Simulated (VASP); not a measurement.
# Cd (R-3m) in VASP: notebook

The runs below take Cd through single point, with LDA.

Everything below comes from runs of VASP 6.6.1. Logs are shortened: lines on timing, memory, paths and dates and some standing lists are left out, and cuts for length are marked.

## 1. The cell of the first run

The structure is trigonal, space group R-3m (No. 166). The conventional cell has a = 2.490 Å, b = 2.490 Å, c = 12.197 Å, α = 90.00°, β = 90.00°, γ = 120.00°. Within 3.3 Å of Cd (site symmetry -3m) lie 6 Cd at 2.49 Å.

## 2. Single point, LDA

Input file INCAR:

```
SYSTEM = Cd
PREC     = Accurate       ! precision mode
ENCUT    = 520            ! plane-wave cutoff, eV
EDIFF    = 1E-7           ! SCF threshold, eV
ISMEAR   = 0              ! smearing method
SIGMA    = 0.15           ! smearing width, eV
LREAL    = .False.        ! projectors in reciprocal space
LASPH    = .True.         ! aspherical terms in the spheres
NELM     = 100            ! most SCF steps
ALGO     = Fast           ! electronic algorithm
ISIF     = 2              ! what is computed and relaxed
LWAVE    = .False.        ! write WAVECAR
LCHARG   = .False.        ! write CHGCAR
GGA      = CA             ! functional
NBANDS   = 12             ! bands
```

Input file KPOINTS:

```
Automatic mesh
0
Gamma
  20 20 20
  0 0 0
```

Input file POSCAR:

```
Cd
1.0
    1.1736977489      2.9342443721      2.9342443721
    2.9342443721      1.1736977489      2.9342443721
    2.9342443721      2.9342443721      1.1736977489
Cd
1
Direct
    0.0000000000      0.0000000000      0.0000000000
```

Potentials or basis: VASP PAW LDA potentials, release 64 (Cd).

Command:

```console
$ cat potpaw_LDA.64/Cd/POTCAR > POTCAR
$ mpirun -np 1 vasp_std > vasp.out
```

OUTCAR:

```text
SYSTEM = Cd
   PREC = Accurate
   ENCUT = 520
   EDIFF = 1E-7
   ISMEAR = 0
   LREAL = .False.
   LASPH = .True.
   NELM = 100
   ISIF = 2
   GGA = CA

 ion  position               nearest neighbor table
   1  0.000  0.000  0.000-

  LATTYP: Found a trigonal (rhomboedric) cell.
 ALAT       =     4.3124408954
 COS(alpha) =     0.8333333333

  Lattice vectors:

 A1 = (   1.1736977489,   2.9342443721,   2.9342443721)
 A2 = (   2.9342443721,   1.1736977489,   2.9342443721)
 A3 = (   2.9342443721,   2.9342443721,   1.1736977489)

Analysis of symmetry for initial positions (statically):
=====================================================================
 Subroutine PRICEL returns:
 Original cell was already a primitive cell.

 Routine SETGRP: Setting up the symmetry group for a
 trigonal (rhombohedral) supercell.

 Subroutine GETGRP returns: Found 12 space group operations
 (whereof 12 operations were pure point group operations)
 out of a pool of 12 trial point group operations.

The static configuration has the point symmetry D_3d.

Analysis of symmetry for dynamics (positions and initial velocities):
=====================================================================
 Subroutine PRICEL returns:
 Original cell was already a primitive cell.

 Routine SETGRP: Setting up the symmetry group for a
 trigonal (rhombohedral) supercell.

 Subroutine GETGRP returns: Found 12 space group operations
 (whereof 12 operations were pure point group operations)
 out of a pool of 12 trial point group operations.

The dynamic configuration has the point symmetry D_3d.

 Subroutine INISYM returns: Found 12 space group operations
 (whereof 12 operations are pure point group operations),
 and found     1 'primitive' translations

----------------------------------------------------------------------------------------

                                     Primitive cell

  volume of cell :      21.8274

  direct lattice vectors                    reciprocal lattice vectors
     1.173697749  2.934244372  2.934244372    -0.331336487  0.236668919  0.236668919
     2.934244372  1.173697749  2.934244372     0.236668919 -0.331336487  0.236668919
     2.934244372  2.934244372  1.173697749     0.236668919  0.236668919 -0.331336487

  length of vectors
     4.312440895  4.312440895  4.312440895     0.470965203  0.470965203  0.470965203

  position of ions in fractional coordinates (direct lattice)
     0.000000000  0.000000000  0.000000000

  ion indices of the primitive-cell ions
   primitive index   ion index
                 1           1

----------------------------------------------------------------------------------------

 KPOINTS: Automatic mesh

Automatic generation of k-mesh.
 Grid dimensions read from file:
 generate k-points for:   20   20   20

 Generating k-lattice:

  Cartesian coordinates                     Fractional coordinates (reciprocal lattice)
    -0.016566824  0.011833446  0.011833446     0.050000000  0.000000000  0.000000000
     0.011833446 -0.016566824  0.011833446     0.000000000  0.050000000  0.000000000
     0.011833446  0.011833446 -0.016566824     0.000000000  0.000000000  0.050000000

  Length of vectors
     0.023548260  0.023548260  0.023548260

  Shift w.r.t. Gamma in fractional coordinates (k-lattice)
     0.000000000  0.000000000  0.000000000

 Subroutine IBZKPT returns following result:
 ===========================================

 Found    781 irreducible k-points:

 Following reciprocal coordinates:
            Coordinates               Weight
  0.000000  0.000000  0.000000      1.000000
  0.050000 -0.000000 -0.000000      6.000000
  0.100000  0.000000 -0.000000      6.000000
  0.150000 -0.000000 -0.000000      6.000000
  0.200000  0.000000 -0.000000      6.000000
  0.250000  0.000000  0.000000      6.000000
[... 16 lines left out ...]
 -0.400000  0.050000  0.000000     12.000000
 -0.350000  0.050000  0.000000     12.000000
 [... further k-points ...]
   k-points           NKPTS =    781   k-points in BZ     NKDIM =    781   number of bands    NBANDS=     12
   number of dos      NEDOS =    301   number of ions     NIONS =      1
   total plane-waves  NPLWV =  32768
   dimension x,y,z NGX =    32 NGY =   32 NGZ =   32
   dimension x,y,z NGXF=    64 NGYF=   64 NGZF=   64
   ions per type =               1
   NGX,Y,Z   is equivalent  to a cutoff of  12.34, 12.34, 12.34 a.u.
   NGXF,Y,Z  is equivalent  to a cutoff of  24.67, 24.67, 24.67 a.u.
 SYSTEM =  Cd
   PREC   = accura    normal or accurate (medium, high low for compatibility)
   ISTART =      0    job   : 0-new  1-cont  2-samecut
   ICHARG =      2    charge: 1-file 2-atom 10-const
   ISPIN  =      1    spin polarized calculation?
   LNONCOLLINEAR =      F non collinear calculations
   LSORBIT =      F    spin-orbit coupling
   LASPH  =      T    aspherical Exc in radial PAW
   ENCUT  =  520.0 eV  38.22 Ry    6.18 a.u.   8.02  8.02  8.02*2*pi/ulx,y,z
   NELM   =    100;   NELMIN=  2; NELMDL= -5     # of ELM steps
   EDIFF  = 0.1E-06   stopping-criterion for ELM
   LREAL  =      F    real-space projection
   EDIFFG = 0.1E-05   stopping-criterion for IOM
   NSW    =      0    number of steps for IOM
   IBRION =     -1    ionic relax: 0-MD 1-quasi-New 2-CG
   NFREE  =      0    steps in history (QN), initial steepest desc. (CG)
   ISIF   =      2    stress and relaxation
   ISYM   =      2    0-nonsym 1-usesym 2-fastsym
   POTIM  = 0.5000    time-step for ionic-motion
   TEBEG  =    0.0;   TEEND  =   0.0 temperature during run
   PSTRESS=    0.0 pullay stress
   NELECT =      12.0000    total number of electrons
   NUPDOWN=      -1.0000    fix difference up-down
   EMIN   =  10.00;   EMAX   =-10.00  energy-range for DOS
   EFERMI =   0.00;   METHOD = LEGACY
   ISMEAR =     0;   SIGMA  =   0.15  broadening in eV -4-tet -1-fermi 0-gaus
   EFERMI_NEDOS =   21; number of points for ismear=-14 and -15
   IALGO  =     68    algorithm
   IMIX   =      4    mixing-type and parameters
     AMIX     =   0.40;   BMIX     =  1.00
     AMIX_MAG =   1.60;   BMIX_MAG =  1.00
  volume/ion in A,a.u.               =      21.83       147.30
  Fermi-wavevector in a.u.,A,eV,Ry     =   1.341120  2.534350 24.471486  1.798604
  Thomas-Fermi vector in A             =   2.469379
   LORBIT       =      0    0 simple, 1 ext, 2 COOP (PROOUT), +10 PAW based schemes
   GGA     = CA    functional components
   LHFCALC =     F    Hartree Fock is set to
   AEXX    =    0.0000 exact exchange contribution
   IVDW    =     0    specifies the selected vdW correction
   LEPSILON=     F    determine dielectric tensor
   LRPA    =     F    only Hartree local field effects (RPA)
 non-spin polarized calculation
 RMM-DIIS sequential band-by-band and
 Gauss-broadening in eV      SIGMA  =   0.15
  energy-cutoff  :      520.00
  volume of cell :       21.83
 maximum number of plane-waves:       604
   NGX = 15   NGY = 15   NGZ = 15

 number of electron      11.9999997 magnetization

 Free energy of the ion-electron system (eV)
  ---------------------------------------------------
  ext. energy  EPLUGINS =         0.00000000
  ---------------------------------------------------
  free energy    TOTEN  =        -0.44069828 eV

  energy without entropy =       -0.43634408  energy(sigma->0) =       -0.43852118

 E-fermi :   2.6343     XC(G=0): -10.8531

 val. band max:        2.6328745599   @ k =  -0.1500   0.4000   0.0500
 cond. band min:       2.6475016715   @ k =  -0.2000   0.3500   0.1500
 fundamental gap:      0.0146271116
 Fermi energy:         2.6343263837

 k-point     1 :       0.0000    0.0000    0.0000
  band No.  band energies     occupation
      1      -9.6302      2.00000
      2      -7.8346      2.00000
      3      -7.8346      2.00000
      4      -5.9558      2.00000
      5      -5.8682      2.00000
      6      -5.8682      2.00000
      7       3.0467      0.00010
      8       7.9929      0.00000
      9      21.7733      0.00000
     10      28.0265      0.00000
     11      28.8500      0.00000
     12      28.8500      0.00000

 k-point     2 :       0.0500   -0.0000   -0.0000
  band No.  band energies     occupation
      1      -9.5477      2.00000
      2      -7.8686      2.00000
      3      -7.7739      2.00000
      4      -5.9507      2.00000
      5      -5.9000      2.00000
      6      -5.8801      2.00000
      7       3.1834      0.00000
      8       8.0689      0.00000
      9      21.7241      0.00000
     10      27.2455      0.00000
     11      27.9158      0.00000
     12      28.1121      0.00000

 k-point     3 :       0.1000    0.0000   -0.0000
  band No.  band energies     occupation
      1      -9.3228      2.00000
      2      -7.9520      2.00000
      3      -7.5957      2.00000
      4      -6.1772      2.00000
      5      -5.9147      2.00000
      6      -5.7282      2.00000
      7       3.5705      0.00000
      8       8.3014      0.00000
      9      21.3581      0.00000
     10      25.1289      0.00000
     11      26.7912      0.00000
     12      27.3043      0.00000
[... 286 lines left out ...]
 k-point    23 :      -0.4000    0.0500    0.0000
  band No.  band energies     occupation
      1      -9.6794      2.00000
      2      -8.1361      2.00000
      3      -6.3580      2.00000
      4      -6.3012      2.00000
      5      -5.2463      2.00000
      6       0.1117      2.00000
      7       7.4022      0.00000
      8       9.0555      0.00000
      9      14.0080      0.00000
     10      14.2894      0.00000
     11      18.5558      0.00000
     12      21.1526      0.00000

 k-point    24 :      -0.3500    0.0500    0.0000
  band No.  band energies     occupation
      1      -9.5378      2.00000
      2      -7.9680      2.00000
      3      -6.5354      2.00000
      4      -6.3120      2.00000
      5      -5.5174      2.00000
      6      -1.3047      2.00000
      7       8.1686      0.00000
      8       9.4297      0.00000
      9      12.8468      0.00000
     10      15.5915      0.00000
     11      19.1371      0.00000
     12      21.7271      0.00000

 [... further k-points ...]

------------------------ aborting loop because EDIFF is reached ----------------------------------------

  FORCE on cell =-STRESS in cart. coord.  units (eV):
  Direction    XX          YY          ZZ          XY          YZ          ZX
  --------------------------------------------------------------------------------------
  -------------------------------------------------------------------------------------
  Total        5.1925119      5.1925119      5.1925119     -2.8631078     -2.8631078     -2.8631078
  in kB      381.1408525    381.1408525    381.1408525   -210.1578925   -210.1578925   -210.1578925
  external PRESSURE =     381.1408525 kB  Pullay stress =       0.0000000 kB

 VOLUME and BASIS-vectors are now :
 -----------------------------------------------------------------------------
  energy-cutoff  :      520.00
  volume of cell :       21.83
      direct lattice vectors                 reciprocal lattice vectors
     1.173697749  2.934244372  2.934244372    -0.331336487  0.236668919  0.236668919
     2.934244372  1.173697749  2.934244372     0.236668919 -0.331336487  0.236668919
     2.934244372  2.934244372  1.173697749     0.236668919  0.236668919 -0.331336487

 POSITION                                       TOTAL-FORCE (eV/Angst)
 -----------------------------------------------------------------------------------
      0.00000      0.00000      0.00000         0.000000     -0.000000     -0.000000
 -----------------------------------------------------------------------------------
    total drift:                                0.000000      0.000000      0.000000

  FREE ENERGIE OF THE ION-ELECTRON SYSTEM (eV)
  ---------------------------------------------------
  free  energy   TOTEN  =        -0.4406982767 eV

  energy  without entropy=       -0.4363440816  energy(sigma->0) =       -0.43852118
```

Wall time 4.5 min (1 thread of Intel Xeon Platinum 8375C at 2.90GHz (Ice Lake), shared host); peak memory 0.32 GiB.

What came out:

```
Free energy            : -0.4407 eV
Pressure               : 38.1 GPa
Band gap on the k mesh : zero (bands 6 and 7 overlap by 7.23 eV)
```

Caveat: the cell stands under pressure.

## 3. Single point, LDA

Input file INCAR:

```
SYSTEM = Cd
ALGO = Fast ; EDIFF = 1E-6
ENCUT = 520 ; ISIF = 2
ISMEAR = 0 ; LASPH = .TRUE.
LCHARG = .FALSE. ; LREAL = .FALSE.
LWAVE = .FALSE. ; NBANDS = 12
NELM = 60 ; PREC = Accurate
SIGMA = 0.15
```

Input file KPOINTS:

```
k-points
0
G
  20 20 20
  0 0 0
```

Input file POSCAR:

```
Cd
1.0
   -0.4807044603      2.0056979206      2.0056979206
    2.0056979206     -0.4807044603      2.0056979206
    2.0056979206      2.0056979206     -0.4807044603
Cd
1
Direct
    0.0000000000      0.0000000000      0.0000000000
```

Potentials or basis: VASP PAW LDA potentials, release 64 (Cd).

Command:

```console
$ cat potpaw_LDA.64/Cd/POTCAR > POTCAR
$ mpirun -np 1 vasp_std > vasp.out
```

Run time: 77 s. Hardware: 1 thread of Intel Xeon Platinum 8375C at 2.90GHz (Ice Lake), shared host; peak memory 0.29 GiB.

It converged, with:

```
Free energy            : -1.4155 eV
Pressure               : 0.4 GPa
Band gap on the k mesh : zero (bands 6 and 7 overlap by 4.26 eV)
```

Stress tensor (GPa, compression positive):
```
0.39 1.81 1.81
1.81 0.39 1.81
1.81 1.81 0.39
```

Levels at points of the mesh, in eV from the Fermi level:
| k point | band 2 | band 3 | band 4 | band 5 | band 6 | band 7 | band 8 | band 9 | band 10 | band 11 |
| --- | --- | --- | --- | --- | --- | --- | --- | --- | --- | --- |
| (0.00, 0.00, 0.00) | -9.68 | -8.79 | -8.28 | -8.28 | -8.23 | 11.95 | 12.05 | 12.05 | 16.07 | 16.07 |
| (0.50, 0.00, 0.00) | -9.52 | -8.53 | -8.31 | -8.20 | -2.61 | -2.21 | 12.95 | 13.12 | 17.07 | 17.61 |
| (0.50, 0.50, 0.00) | -9.64 | -8.39 | -8.29 | -7.72 | -0.33 | 2.02 | 3.63 | 8.13 | 11.96 | 16.34 |
| (0.50, 0.50, 0.50) | -9.24 | -9.24 | -7.76 | -7.76 | 0.47 | 3.68 | 8.14 | 8.14 | 10.51 | 13.14 |
